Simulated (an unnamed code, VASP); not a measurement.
# Na2Pd in VASP and in the unnamed code

```
Pd Na
1.0
     0.00000    3.45059    3.45059
     3.45059    0.00000    3.45059
     3.45059    3.45059    0.00000
Pd Na
1 2
Direct
  0.00000 0.00000 0.00000
  0.25000 0.25000 0.25000
  0.75000 0.75000 0.75000
```

Alike in both runs: functional PBE; k mesh 9 × 9 × 9; occupations fermi-dirac, width 0.05 eV; no spin polarisation.

The unnamed code relaxed the structure, and its values are those at the end. VASP's run is a single point on that final structure, the one shown.

|  | VASP | unnamed code |
| --- | --- | --- |
| version | VASP 6.6.1 | unnamed code |
| potentials or method | VASP PAW PBE potentials, release 64 (Pd, Na_pv) | PAW with the unnamed code's default frozen-core files, scalar-relativistic |
| plane-wave cutoff (eV) | 500 | 420 |
| valence electrons in the cell | 24 | 36 |

```tsv
	VASP	unnamed code	unnamed code less VASP
pressure (GPa)	0.0	0.0	-0.03
```

VASP's potentials hold 24 valence electrons a cell and the unnamed code's 36, so a difference there can come from the potentials and not from the codes.

How long it took:

- unnamed code: 7.1 s of wall time on 1 thread of an Intel Xeon Platinum 8488C (Sapphire Rapids), started by `dft run input.yaml --threads 1 --pin off --max-ram 3072MiB --backend cpu --events-out ev --progress --plain --runs-dir out`.

Each time is that of a single run on a shared host, so it is rough. The unnamed code's time covers its whole relaxation, of 4 steps. The unnamed code was a development build.
